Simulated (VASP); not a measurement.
# MnF2 (P4_2/mnm) in VASP: single point with PBE+U

Aim: the single point of MnF2 with PBE+U.

Program: VASP 6.6.1. These are calculated values, not measurements. Logs are shortened: lines on timing, memory, paths and dates and some standing lists are left out, and cuts for length are marked.

## Step 1: The cell of the first run

Symmetry: P4_2/mnm, No. 136, tetragonal system. Conventional cell: a = 4.979 Å, b = 4.979 Å, c = 3.359 Å, α = 90.00°, β = 90.00°, γ = 90.00°. Within 2.8 Å of Mn (site symmetry mmm) lie 6 F at 2.15 to 2.17 Å. Within 2.8 Å of F (site symmetry m2m) lie 3 Mn at 2.15 to 2.17 Å and 1 F at 2.75 Å.

## Step 2: Single point, PBE+U, collinear spin, antiferromagnetic start

Input file INCAR:

```
ALGO = Normal
EDIFF = 1E-6
ENCUT = 520
GGA = PE
ISIF = 2
ISMEAR = 0
ISPIN = 2
LASPH = True
LCHARG = True
LDAU = True
LDAUJ = 0 0
LDAUL = 2 -1
LDAUPRINT = 1
LDAUTYPE = 2
LDAUU = 3.9 0
LELF = True
LMAXMIX = 4
LORBIT = 11
LREAL = False
LVHAR = True
LWAVE = False
MAGMOM = 4.65 -4.65 0 0 0 0
NBANDS = 40
NELM = 150
PREC = Accurate
SIGMA = 0.02
```

Input file KPOINTS:

```
k-points
0
Gamma
  6 6 8
```

Input file POSCAR:

```
MnF2
1.0
    4.9791502878      0.0000000003      0.0000000000
    0.0000000003      4.9791502878      0.0000000000
    0.0000000000      0.0000000000      3.3586271811
Mn F
2 4
Direct
    0.0000000000      0.0000000000      0.0000000000
    0.5000000000      0.5000000000      0.5000000000
    0.3049954850      0.3049954850      0.0000000000
    0.1950045151      0.8049954849      0.5000000000
    0.6950045150      0.6950045150      0.0000000000
    0.8049954849      0.1950045151      0.5000000000
```

Potentials or basis: VASP PAW PBE potentials, release 64 (Mn_pv, F).

Launch:

```console
$ cat potpaw_PBE.64/Mn_pv/POTCAR potpaw_PBE.64/F/POTCAR > POTCAR
$ mpirun -np 1 vasp_std > vasp.out
```

OUTCAR:

```text
EDIFF = 1E-6
   ENCUT = 520
   GGA = PE
   ISIF = 2
   ISMEAR = 0
   ISPIN = 2
   LASPH = True
   LORBIT = 11
   LREAL = False
   NELM = 150
   PREC = Accurate

 ion  position               nearest neighbor table
   1  0.000  0.000  0.000-   3 2.15   5 2.15   4 2.17   6 2.17   4 2.17   6 2.17
   2  0.500  0.500  0.500-   4 2.15   6 2.15   5 2.17   3 2.17   3 2.17   5 2.17
   3  0.305  0.305  0.000-   1 2.15   2 2.17   2 2.17
   4  0.195  0.805  0.500-   2 2.15   1 2.17   1 2.17
   5  0.695  0.695  0.000-   1 2.15   2 2.17   2 2.17
   6  0.805  0.195  0.500-   2 2.15   1 2.17   1 2.17

  LATTYP: Found a simple tetragonal cell.
 ALAT       =     4.9791502878
 C/A-ratio  =     0.6745382218

  Lattice vectors:

 A1 = (   4.9791502878,   0.0000000003,   0.0000000000)
 A2 = (   0.0000000003,   4.9791502878,   0.0000000000)
 A3 = (   0.0000000000,   0.0000000000,   3.3586271811)

Analysis of symmetry for initial positions (statically):
=====================================================================
 Subroutine PRICEL returns:
 Original cell was already a primitive cell.

 Routine SETGRP: Setting up the symmetry group for a
 simple tetragonal supercell.

 Subroutine GETGRP returns: Found 16 space group operations
 (whereof  8 operations were pure point group operations)
 out of a pool of 16 trial point group operations.

The static configuration has the point symmetry D_2h.
 The point group associated with its full space group is D_4h.

Analysis of symmetry for dynamics (positions and initial velocities):
=====================================================================
 Subroutine PRICEL returns:
 Original cell was already a primitive cell.

 Routine SETGRP: Setting up the symmetry group for a
 simple tetragonal supercell.

 Subroutine GETGRP returns: Found 16 space group operations
 (whereof  8 operations were pure point group operations)
 out of a pool of 16 trial point group operations.

The dynamic configuration has the point symmetry D_2h.
 The point group associated with its full space group is D_4h.

Analysis of structural, dynamic, and magnetic symmetry:
=====================================================================
 Subroutine PRICEL returns:
 Original cell was already a primitive cell.

 Routine SETGRP: Setting up the symmetry group for a
 simple tetragonal supercell.

 Subroutine GETGRP returns: Found 16 space group operations
 (whereof  8 operations were pure point group operations)
 out of a pool of 16 trial point group operations.

The overall configuration has the point symmetry D_2h.
 The point group associated with its full space group is D_4h.

 Subroutine INISYM returns: Found 16 space group operations
 (whereof  8 operations are pure point group operations),
 and found     1 'primitive' translations

----------------------------------------------------------------------------------------

                                     Primitive cell

  volume of cell :      83.2669

  direct lattice vectors                    reciprocal lattice vectors
     4.979150288  0.000000000  0.000000000     0.200837481 -0.000000000  0.000000000
     0.000000000  4.979150288  0.000000000    -0.000000000  0.200837481  0.000000000
     0.000000000  0.000000000  3.358627181     0.000000000  0.000000000  0.297740698

[... 158 lines left out ...]
  o =  0.0138  v =  0.0000  0.0000  0.0000  0.0000  0.0000  0.0000 -0.7071  0.0000 -0.7071  0.0000      0.0000  0.0000  0.0000  0.0000  0.0000  0.0000  0.0000  0.0000  0.0000  0.0000
  o =  0.0535  v =  0.0000  0.0000  0.0000  0.0000  0.0000  0.0000  0.7071  0.0000 -0.7071 -0.0000      0.0000  0.0000  0.0000  0.0000  0.0000  0.0000  0.0000  0.0000  0.0000  0.0000
  o =  0.0577  v =  0.0000  0.0000  0.0000  0.0000  0.0000 -0.7956 -0.0000  0.6058  0.0000 -0.0000      0.0000  0.0000  0.0000  0.0000  0.0000  0.0000  0.0000  0.0000  0.0000  0.0000
  o =  0.9454  v = -0.5968  0.0000 -0.8024  0.0000  0.0000  0.0000  0.0000  0.0000  0.0000  0.0000      0.0000  0.0000  0.0000  0.0000  0.0000  0.0000  0.0000  0.0000  0.0000  0.0000
  o =  0.9480  v =  0.0000  0.7071  0.0000  0.7071 -0.0000  0.0000  0.0000  0.0000  0.0000  0.0000      0.0000  0.0000  0.0000  0.0000  0.0000  0.0000  0.0000  0.0000  0.0000  0.0000
  o =  0.9482  v = -0.0000 -0.0000 -0.0000  0.0000 -1.0000  0.0000  0.0000  0.0000  0.0000  0.0000      0.0000  0.0000  0.0000  0.0000  0.0000  0.0000  0.0000  0.0000  0.0000  0.0000
  o =  0.9781  v =  0.0000  0.7071  0.0000 -0.7071 -0.0000  0.0000  0.0000  0.0000  0.0000  0.0000      0.0000  0.0000  0.0000  0.0000  0.0000  0.0000  0.0000  0.0000  0.0000  0.0000
  o =  0.9799  v = -0.8024  0.0000  0.5968  0.0000  0.0000  0.0000  0.0000  0.0000  0.0000  0.0000      0.0000  0.0000  0.0000  0.0000  0.0000  0.0000  0.0000  0.0000  0.0000  0.0000

atom =   2  type =  1  l = 2

 onsite density matrix

spin component  1

  0.0406  0.0000  0.0225  0.0000 -0.0000
  0.0000  0.0337  0.0000  0.0198  0.0000
  0.0225  0.0000  0.0282  0.0000 -0.0000
  0.0000  0.0198  0.0000  0.0337  0.0000
 -0.0000  0.0000 -0.0000  0.0000  0.0121

spin component  2

  0.9676  0.0000  0.0165  0.0000  0.0000
  0.0000  0.9630  0.0000  0.0150  0.0000
  0.0165  0.0000  0.9577  0.0000  0.0000
  0.0000  0.0150  0.0000  0.9630  0.0000
  0.0000  0.0000  0.0000  0.0000  0.9482

 occupancies and eigenvectors

  o =  0.0111  v = -0.6058  0.0000  0.7956 -0.0000  0.0000  0.0000  0.0000  0.0000  0.0000  0.0000      0.0000  0.0000  0.0000  0.0000  0.0000  0.0000  0.0000  0.0000  0.0000  0.0000
  o =  0.0121  v = -0.0000 -0.0000  0.0000  0.0000 -1.0000  0.0000  0.0000  0.0000  0.0000  0.0000      0.0000  0.0000  0.0000  0.0000  0.0000  0.0000  0.0000  0.0000  0.0000  0.0000
  o =  0.0138  v = -0.0000 -0.7071  0.0000  0.7071  0.0000  0.0000  0.0000  0.0000  0.0000  0.0000      0.0000  0.0000  0.0000  0.0000  0.0000  0.0000  0.0000  0.0000  0.0000  0.0000
  o =  0.0535  v = -0.0000 -0.7071 -0.0000 -0.7071  0.0000  0.0000  0.0000  0.0000  0.0000  0.0000      0.0000  0.0000  0.0000  0.0000  0.0000  0.0000  0.0000  0.0000  0.0000  0.0000
  o =  0.0577  v = -0.7956  0.0000 -0.6058  0.0000  0.0000  0.0000  0.0000  0.0000  0.0000  0.0000      0.0000  0.0000  0.0000  0.0000  0.0000  0.0000  0.0000  0.0000  0.0000  0.0000
  o =  0.9454  v =  0.0000  0.0000  0.0000  0.0000  0.0000 -0.5968  0.0000  0.8024  0.0000  0.0000      0.0000  0.0000  0.0000  0.0000  0.0000  0.0000  0.0000  0.0000  0.0000  0.0000
  o =  0.9480  v =  0.0000  0.0000  0.0000  0.0000  0.0000  0.0000 -0.7071  0.0000  0.7071 -0.0000      0.0000  0.0000  0.0000  0.0000  0.0000  0.0000  0.0000  0.0000  0.0000  0.0000
  o =  0.9482  v =  0.0000  0.0000  0.0000  0.0000  0.0000  0.0000 -0.0000 -0.0000  0.0000  1.0000      0.0000  0.0000  0.0000  0.0000  0.0000  0.0000  0.0000  0.0000  0.0000  0.0000
  o =  0.9781  v =  0.0000  0.0000  0.0000  0.0000  0.0000  0.0000 -0.7071  0.0000 -0.7071 -0.0000      0.0000  0.0000  0.0000  0.0000  0.0000  0.0000  0.0000  0.0000  0.0000  0.0000
  o =  0.9799  v =  0.0000  0.0000  0.0000  0.0000  0.0000 -0.8024  0.0000 -0.5968  0.0000 -0.0000      0.0000  0.0000  0.0000  0.0000  0.0000  0.0000  0.0000  0.0000  0.0000  0.0000

 number of electron      54.0000029 magnetization       0.0000000

 Free energy of the ion-electron system (eV)
  ---------------------------------------------------
  ext. energy  EPLUGINS =         0.00000000
  ---------------------------------------------------
  free energy    TOTEN  =       -37.93827115 eV

  energy without entropy =      -37.93827115  energy(sigma->0) =      -37.93827115

 E-fermi :   0.9647     XC(G=0):  -9.4432

 val. band max:        0.7801649514   @ k =   0.5000  -0.0000   0.0000
 cond. band min:       4.3342682933   @ k =   0.0000   0.0000   0.0000
 fundamental gap:      3.5541033419
 Fermi energy:         0.9646651044

 spin component 1

 k-point     1 :       0.0000    0.0000    0.0000
  band No.  band energies     occupation
      1     -47.3874      1.00000
      2     -47.3342      1.00000
      3     -47.3272      1.00000
      4     -42.3376      1.00000
      5     -42.2806      1.00000
      6     -42.2705      1.00000
[... 2009 lines left out ...]
     38      13.1579      0.00000
     39      13.5637      0.00000

 [... further k-points ...]

 [bands above 39 left out]

------------------------ aborting loop because EDIFF is reached ----------------------------------------

  FORCE on cell =-STRESS in cart. coord.  units (eV):
  Direction    XX          YY          ZZ          XY          YZ          ZX
  --------------------------------------------------------------------------------------
  -------------------------------------------------------------------------------------
  Total       -0.4041212     -0.4041212     -0.5249655     -0.0000000      0.0000000      0.0000000
  in kB       -7.7758870     -7.7758870    -10.1011093     -0.0000000      0.0000000      0.0000000
  external PRESSURE =      -8.5509611 kB  Pullay stress =       0.0000000 kB

 VOLUME and BASIS-vectors are now :
 -----------------------------------------------------------------------------
  energy-cutoff  :      520.00
  volume of cell :       83.27
      direct lattice vectors                 reciprocal lattice vectors
     4.979150288  0.000000000  0.000000000     0.200837481 -0.000000000  0.000000000
     0.000000000  4.979150288  0.000000000    -0.000000000  0.200837481  0.000000000
     0.000000000  0.000000000  3.358627181     0.000000000  0.000000000  0.297740698

 POSITION                                       TOTAL-FORCE (eV/Angst)
 -----------------------------------------------------------------------------------
      0.00000      0.00000      0.00000        -0.000000     -0.000000      0.000000
      2.48958      2.48958      1.67931        -0.000000     -0.000000      0.000000
      1.51862      1.51862      0.00000         0.000269      0.000269     -0.000000
      0.97096      4.00819      1.67931        -0.000269      0.000269     -0.000000
      3.46053      3.46053      0.00000        -0.000269     -0.000269      0.000000
      4.00819      0.97096      1.67931         0.000269     -0.000269      0.000000
 -----------------------------------------------------------------------------------
    total drift:                               -0.000000     -0.000000     -0.000000

  FREE ENERGIE OF THE ION-ELECTRON SYSTEM (eV)
  ---------------------------------------------------
  free  energy   TOTEN  =       -37.9382711501 eV

  energy  without entropy=      -37.9382711501  energy(sigma->0) =      -37.93827115

 total charge

# of ion       s       p       d       tot
------------------------------------------
    1        0.153   6.129   4.930  11.213
    2        0.153   6.129   4.930  11.213
    3        1.733   4.365   0.000   6.098
    4        1.733   4.365   0.000   6.098
    5        1.733   4.365   0.000   6.098
    6        1.733   4.365   0.000   6.098
--------------------------------------------------
tot          7.238  29.720   9.861  46.819

 magnetization (x)

# of ion       s       p       d       tot
------------------------------------------
    1        0.019   0.017   4.642   4.678
    2       -0.019  -0.017  -4.642  -4.678
    3       -0.002  -0.015   0.000  -0.017
    4        0.002   0.015   0.000   0.017
    5       -0.002  -0.015   0.000  -0.017
    6        0.002   0.015   0.000   0.017
--------------------------------------------------
tot         -0.000   0.000  -0.000  -0.000
```

Run time: 5.9 min. Hardware: 1 thread of AMD EPYC (Zen 3), shared host; peak memory 0.35 GiB.

Results:

```
Free energy                                           : -37.9383 eV
Pressure                                              : -0.9 GPa
Band gap on the k mesh                                : 3.55 eV (least direct gap 3.59 eV)
Net moment                                            : 0.00 μB per cell
Site moments                                          : Mn +4.68, -4.68; F -0.02, +0.02 (each value once) μB
Valence electrons inside the program's atomic spheres : Mn 11.21; F 6.10
```

Eigenvalues of the final occupation matrices:
| site | spin | trace | eigenvalues |
| --- | --- | --- | --- |
| site 1 d | 1 | 4.80 | 0.95 0.95 0.95 0.98 0.98 |
| site 1 d | 2 | 0.15 | 0.01 0.01 0.01 0.05 0.06 |
| site 2 d | 1 | 0.15 | 0.01 0.01 0.01 0.05 0.06 |
| site 2 d | 2 | 4.80 | 0.95 0.95 0.95 0.98 0.98 |

A k mesh can miss the band edges. The state reached can hang on the start; a lower one may exist.
